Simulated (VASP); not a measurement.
A run of VASP 6.6.1 is set up as follows.

The input INCAR:

```
PREC = Accurate ; ENCUT = 520
EDIFF = 1E-8 ; ISMEAR = -1
SIGMA = 0.05 ; LREAL = False
LASPH = True ; NELM = 60
ALGO = Normal ; ISIF = 2
LWAVE = False ; LCHARG = False
GGA = PE ; LEFG = True
NBANDS = 13
```

KPOINTS

```
regular mesh
0
Gamma
  8 8 8
```

Contents of POSCAR:

```
W
1.0
    0.0000000000      2.0182384195      2.0182384195
    2.0182384195      0.0000000000      2.0182384195
    2.0182384195      2.0182384195      0.0000000000
W
1
Direct
    0.0000000000      0.0000000000      0.0000000000
```

Potentials or basis: VASP PAW PBE potentials, release 64 (W_sv).

Command:

```console
$ cat potpaw_PBE.64/W_sv/POTCAR > POTCAR
$ mpirun -np 1 vasp_std > vasp.out
```

(1) What does it give for the band gap on the k mesh?

(2) Estimate the pressure.

## Answers

(1) zero (bands 7 and 8 overlap by 3.60 eV).

(2) 1.1 GPa.

Caveat: spin-orbit coupling is left out, which moves the levels of the heavy elements.

The VASP run behind this needed 7.9 s of wall time on one MPI rank of Intel Xeon 8259CL. The host was shared with other jobs.
